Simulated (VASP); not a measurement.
# Be3ZnSe (P6_3/mmc) in VASP: single point with PBE

Aim: the single point of Be3ZnSe with PBE.

Program: VASP 6.6.1. These are calculated values, not measurements. Logs are shortened: lines on timing, memory, paths and dates and some standing lists are left out, and cuts for length are marked.

### 1 The cell of the first run

The structure is hexagonal, space group P6_3/mmc (No. 194). The conventional cell has a = 5.668 Å, b = 5.668 Å, c = 4.844 Å, α = 90.00°, β = 90.00°, γ = 120.00°. Be (site symmetry mm2) has 2 Be at 2.17 Å and 2 Zn at 2.36 Å and 4 Se at 2.73 to 2.86 Å within 2.9 Å. Zn (site symmetry -3m) has 6 Be at 2.36 Å and 2 Zn at 2.42 Å within 3.1 Å. Se (site symmetry -6m2) has 12 Be at 2.73 to 2.86 Å and 6 Zn at 3.49 Å within 3.6 Å.

The cell was generated, and may not be a known phase.

### 2 Single point, PBE

Contents of INCAR:

```
PREC = Accurate ; ENCUT = 600
EDIFF = 1E-6 ; ISMEAR = 0
SIGMA = 0.2 ; LREAL = F
LASPH = T ; NELM = 120
ALGO = Normal ; ISIF = 2
LWAVE = F ; LCHARG = F
GGA = PE ; NBANDS = 35
GGA_COMPAT = F
```

Contents of KPOINTS:

```
regular mesh
0
Gamma
  3 3 4
```

Contents of POSCAR:

```
Be3ZnSe
1.0
    5.6677856492      0.0000000029      0.0000000000
   -2.8338928271      4.9084463539      0.0000000000
    0.0000000000      0.0000000000      4.8444298670
Be Zn Se
6 2 2
Direct
    0.2058710545      0.4117421091      0.2500000000
    0.7941289455      0.5882578909      0.7500000000
    0.5882578909      0.7941289455      0.2500000000
    0.4117421091      0.2058710545      0.7500000000
    0.2058710545      0.7941289455      0.2500000000
    0.7941289455      0.2058710545      0.7500000000
    0.0000000000      0.0000000000      0.0000000000
    0.0000000000      0.0000000000      0.5000000000
    0.3333333333      0.6666666667      0.7500000000
    0.6666666667      0.3333333333      0.2500000000
```

Potentials or basis: VASP PAW PBE potentials, release 64 (Be, Zn, Se).

On the command line:

```
$ cat potpaw_PBE.64/Be/POTCAR potpaw_PBE.64/Zn/POTCAR potpaw_PBE.64/Se/POTCAR > POTCAR
$ mpirun -np 1 vasp_std > vasp.out
```

OUTCAR:

```text
PREC = Accurate
   ENCUT = 600
   EDIFF = 1E-6
   ISMEAR = 0
   LREAL = F
   LASPH = T
   NELM = 120
   ISIF = 2
   GGA = PE

 ion  position               nearest neighbor table
   1  0.206  0.412  0.250-   5 2.17   3 2.17   7 2.36   8 2.36
   2  0.794  0.588  0.750-   6 2.17   4 2.17   7 2.36   8 2.36
   3  0.588  0.794  0.250-   1 2.17   5 2.17   7 2.36   8 2.36
   4  0.412  0.206  0.750-   2 2.17   6 2.17   7 2.36   8 2.36
   5  0.206  0.794  0.250-   1 2.17   3 2.17   7 2.36   8 2.36
   6  0.794  0.206  0.750-   2 2.17   4 2.17   7 2.36   8 2.36
   7  0.000  0.000  0.000-   5 2.36   6 2.36   1 2.36   2 2.36   3 2.36   4 2.36   8 2.42   8 2.42

   8  0.000  0.000  0.500-   5 2.36   6 2.36   1 2.36   2 2.36   3 2.36   4 2.36   7 2.42   7 2.42

   9  0.333  0.667  0.750-
  10  0.667  0.333  0.250-

  LATTYP: Found a hexagonal cell.
 ALAT       =     5.6677856492
 C/A-ratio  =     0.8547306068

  Lattice vectors:

 A1 = (   5.6677856492,   0.0000000029,   0.0000000000)
 A2 = (  -2.8338928271,   4.9084463539,   0.0000000000)
 A3 = (   0.0000000000,   0.0000000000,   4.8444298670)

Analysis of symmetry for initial positions (statically):
=====================================================================
 Subroutine PRICEL returns:
 Original cell was already a primitive cell.

 Routine SETGRP: Setting up the symmetry group for a
 hexagonal supercell.

 Subroutine GETGRP returns: Found 24 space group operations
 (whereof 12 operations were pure point group operations)
 out of a pool of 24 trial point group operations.

The static configuration has the point symmetry D_3d.
 The point group associated with its full space group is D_6h.

Analysis of symmetry for dynamics (positions and initial velocities):
=====================================================================
 Subroutine PRICEL returns:
 Original cell was already a primitive cell.

 Routine SETGRP: Setting up the symmetry group for a
 hexagonal supercell.

 Subroutine GETGRP returns: Found 24 space group operations
 (whereof 12 operations were pure point group operations)
 out of a pool of 24 trial point group operations.

The dynamic configuration has the point symmetry D_3d.
 The point group associated with its full space group is D_6h.

 Subroutine INISYM returns: Found 24 space group operations
 (whereof 12 operations are pure point group operations),
 and found     1 'primitive' translations

----------------------------------------------------------------------------------------

                                     Primitive cell

  volume of cell :     134.7721

  direct lattice vectors                    reciprocal lattice vectors
     5.667785649  0.000000003  0.000000000     0.176435748  0.101865227  0.000000000
    -2.833892827  4.908446354  0.000000000    -0.000000000  0.203730453  0.000000000
     0.000000000  0.000000000  4.844429867     0.000000000  0.000000000  0.206422639

  length of vectors
     5.667785649  5.667785649  4.844429867     0.203730453  0.203730453  0.206422639

  position of ions in fractional coordinates (direct lattice)
     0.205871055  0.411742109  0.250000000
     0.794128945  0.588257891  0.750000000
     0.588257891  0.794128945  0.250000000
     0.411742109  0.205871055  0.750000000
     0.205871055  0.794128945  0.250000000
     0.794128945  0.205871055  0.750000000
     0.000000000  0.000000000  0.000000000
     0.000000000  0.000000000  0.500000000
     0.333333333  0.666666667  0.750000000
     0.666666667  0.333333333  0.250000000

  ion indices of the primitive-cell ions
   primitive index   ion index
                 1           1
                 2           2
                 3           3
                 4           4
                 5           5
                 6           6
                 7           7
                 8           8
                 9           9
                10          10

----------------------------------------------------------------------------------------

 KPOINTS: regular mesh

Automatic generation of k-mesh.
 Grid dimensions read from file:
 generate k-points for:    3    3    4

 Generating k-lattice:

  Cartesian coordinates                     Fractional coordinates (reciprocal lattice)
     0.058811916  0.033955076  0.000000000     0.333333333 -0.000000000  0.000000000
    -0.000000000  0.067910151  0.000000000     0.000000000  0.333333333  0.000000000
     0.000000000  0.000000000  0.051605660     0.000000000  0.000000000  0.250000000

  Length of vectors
     0.067910151  0.067910151  0.051605660

  Shift w.r.t. Gamma in fractional coordinates (k-lattice)
     0.000000000  0.000000000  0.000000000

 Subroutine IBZKPT returns following result:
 ===========================================

 Found      9 irreducible k-points:

 Following reciprocal coordinates:
            Coordinates               Weight
  0.000000  0.000000  0.000000      1.000000
  0.333333  0.000000  0.000000      6.000000
  0.333333  0.333333  0.000000      2.000000
  0.000000  0.000000  0.250000      2.000000
  0.333333  0.000000  0.250000     12.000000
  0.333333  0.333333  0.250000      4.000000
  0.000000  0.000000  0.500000      1.000000
  0.333333  0.000000  0.500000      6.000000
  0.333333  0.333333  0.500000      2.000000
   k-points           NKPTS =      9   k-points in BZ     NKDIM =      9   number of bands    NBANDS=     35
   number of dos      NEDOS =    301   number of ions     NIONS =     10
   total plane-waves  NPLWV =  92160
   dimension x,y,z NGX =    48 NGY =   48 NGZ =   40
   dimension x,y,z NGXF=    96 NGYF=   96 NGZF=   80
   ions per type =               6   2   2
   NGX,Y,Z   is equivalent  to a cutoff of  14.08, 14.08, 13.73 a.u.
   NGXF,Y,Z  is equivalent  to a cutoff of  28.16, 28.16, 27.45 a.u.
 SYSTEM =  unknown system
   PREC   = accura    normal or accurate (medium, high low for compatibility)
   ISTART =      0    job   : 0-new  1-cont  2-samecut
   ICHARG =      2    charge: 1-file 2-atom 10-const
   ISPIN  =      1    spin polarized calculation?
   LNONCOLLINEAR =      F non collinear calculations
   LSORBIT =      F    spin-orbit coupling
   LASPH  =      T    aspherical Exc in radial PAW
   ENCUT  =  600.0 eV  44.10 Ry    6.64 a.u.  11.32 11.32  9.68*2*pi/ulx,y,z
   NELM   =    120;   NELMIN=  2; NELMDL= -5     # of ELM steps
   EDIFF  = 0.1E-05   stopping-criterion for ELM
   LREAL  =      F    real-space projection
   EDIFFG = 0.1E-04   stopping-criterion for IOM
   NSW    =      0    number of steps for IOM
   IBRION =     -1    ionic relax: 0-MD 1-quasi-New 2-CG
   NFREE  =      0    steps in history (QN), initial steepest desc. (CG)
   ISIF   =      2    stress and relaxation
   ISYM   =      2    0-nonsym 1-usesym 2-fastsym
   POTIM  = 0.5000    time-step for ionic-motion
   TEBEG  =    0.0;   TEEND  =   0.0 temperature during run
   PSTRESS=    0.0 pullay stress
   NELECT =      48.0000    total number of electrons
   NUPDOWN=      -1.0000    fix difference up-down
   EMIN   =  10.00;   EMAX   =-10.00  energy-range for DOS
   EFERMI =   0.00;   METHOD = LEGACY
   ISMEAR =     0;   SIGMA  =   0.20  broadening in eV -4-tet -1-fermi 0-gaus
   EFERMI_NEDOS =   21; number of points for ismear=-14 and -15
   IALGO  =     38    algorithm
   IMIX   =      4    mixing-type and parameters
     AMIX     =   0.40;   BMIX     =  1.00
     AMIX_MAG =   1.60;   BMIX_MAG =  1.00
  volume/ion in A,a.u.               =      13.48        90.95
  Fermi-wavevector in a.u.,A,eV,Ry     =   1.160438  2.192909 18.321821  1.346616
  Thomas-Fermi vector in A             =   2.297020
   LORBIT       =      0    0 simple, 1 ext, 2 COOP (PROOUT), +10 PAW based schemes
   GGA     = PE    functional components
   LHFCALC =     F    Hartree Fock is set to
   AEXX    =    0.0000 exact exchange contribution
   IVDW    =     0    specifies the selected vdW correction
   LEPSILON=     F    determine dielectric tensor
   LRPA    =     F    only Hartree local field effects (RPA)
 non-spin polarized calculation
 Gauss-broadening in eV      SIGMA  =   0.20
  energy-cutoff  :      600.00
  volume of cell :      134.77
 maximum number of plane-waves:      4521
 NGX is ok and might be reduce to    48

 number of electron      47.9999984 magnetization

 Free energy of the ion-electron system (eV)
  ---------------------------------------------------
  ext. energy  EPLUGINS =         0.00000000
  ---------------------------------------------------
  free energy    TOTEN  =       -26.18696931 eV

  energy without entropy =      -26.13007176  energy(sigma->0) =      -26.15852054

 E-fermi :   4.6101     XC(G=0): -10.3240

 val. band max:        4.5747144730   @ k =   0.3333   0.0000   0.5000
 cond. band min:       4.6742947810   @ k =   0.3333   0.3333   0.0000
 fundamental gap:      0.0995803081
 Fermi energy:         4.6101080509

 k-point     1 :       0.0000    0.0000    0.0000
  band No.  band energies     occupation
      1      -9.6633      2.00000
      2      -8.6012      2.00000
      3      -3.9303      2.00000
      4      -3.4150      2.00000
      5      -3.4150      2.00000
      6      -3.0896      2.00000
[... 27 lines left out ...]
     34      10.3659      0.00000
     35      10.3659      0.00000

 k-point     2 :       0.3333    0.0000    0.0000
  band No.  band energies     occupation
      1      -9.4303      2.00000
      2      -8.8362      2.00000
      3      -4.0824      2.00000
      4      -3.4307      2.00000
      5      -3.4199      2.00000
      6      -3.0018      2.00000
[... 27 lines left out ...]
     34       9.1646      0.00000
     35      10.1399      0.00000
[... 226 lines left out ...]
     34      10.0118      0.00000
     35      10.3814      0.00000

 k-point     9 :       0.3333    0.3333    0.5000
  band No.  band energies     occupation
      1      -9.0046      2.00000
      2      -9.0046      2.00000
      3      -3.2082      2.00000
      4      -3.2082      2.00000
      5      -3.0147      2.00000
      6      -3.0147      2.00000
[... 27 lines left out ...]
     34       8.7871      0.00000
     35       9.2794      0.00000

------------------------ aborting loop because EDIFF is reached ----------------------------------------

  FORCE on cell =-STRESS in cart. coord.  units (eV):
  Direction    XX          YY          ZZ          XY          YZ          ZX
  --------------------------------------------------------------------------------------
  -------------------------------------------------------------------------------------
  Total        0.1067321      0.1067321      0.3508016      0.0000000      0.0000000      0.0000000
  in kB        1.2688359      1.2688359      4.1703454      0.0000000      0.0000000      0.0000000
  external PRESSURE =       2.2360057 kB  Pullay stress =       0.0000000 kB

 VOLUME and BASIS-vectors are now :
 -----------------------------------------------------------------------------
  energy-cutoff  :      600.00
  volume of cell :      134.77
      direct lattice vectors                 reciprocal lattice vectors
     5.667785649  0.000000003  0.000000000     0.176435748  0.101865227  0.000000000
    -2.833892827  4.908446354  0.000000000    -0.000000000  0.203730453  0.000000000
     0.000000000  0.000000000  4.844429867     0.000000000  0.000000000  0.206422639

 POSITION                                       TOTAL-FORCE (eV/Angst)
 -----------------------------------------------------------------------------------
     -0.00000      2.02101      1.21111        -0.000000      0.000902      0.000000
      2.83389      2.88743      3.63332         0.000000     -0.000902     -0.000000
      1.08364      3.89794      1.21111        -0.000782     -0.000451     -0.000000
      1.75025      1.01051      3.63332         0.000782      0.000451      0.000000
     -1.08364      3.89794      1.21111         0.000782     -0.000451     -0.000000
      3.91754      1.01051      3.63332        -0.000782      0.000451      0.000000
      0.00000      0.00000      0.00000         0.000000     -0.000000     -0.000000
      0.00000      0.00000      2.42221         0.000000     -0.000000     -0.000000
     -0.00000      3.27230      3.63332        -0.000000     -0.000000      0.000000
      2.83389      1.63615      1.21111         0.000000     -0.000000      0.000000
 -----------------------------------------------------------------------------------
    total drift:                                0.000000     -0.000000     -0.000000

  FREE ENERGIE OF THE ION-ELECTRON SYSTEM (eV)
  ---------------------------------------------------
  free  energy   TOTEN  =       -26.1869693132 eV

  energy  without entropy=      -26.1300717586  energy(sigma->0) =      -26.15852054
```

Run time: 68 s. Hardware: 1 thread of Intel Xeon 8481C, shared host; peak memory 0.31 GiB.

What came out:

| Quantity | Value |
| --- | --- |
| Free energy | -26.1870 eV |
| Pressure | 0.2 GPa |
| Band gap on the k mesh | zero (bands 24 and 25 overlap by 1.75 eV) |

Levels at points of the mesh, in eV from the Fermi level:
```csv
k point,band 21,band 22,band 23,band 24,band 25,band 26,band 27,band 28
"(0.00, 0.00, 0.00)",-3.00,-1.64,-0.90,-0.90,1.18,1.25,1.25,2.68
"(0.00, 0.00, 0.50)",-1.55,-1.55,-1.55,-1.55,1.28,1.28,2.94,2.94
```

Caveat: the k points lie up to 0.43 Å⁻¹ apart, too coarse for converged energies and pressures of a metal.

The gap in the log of VASP goes by the Fermi energy; the results here count the filled bands.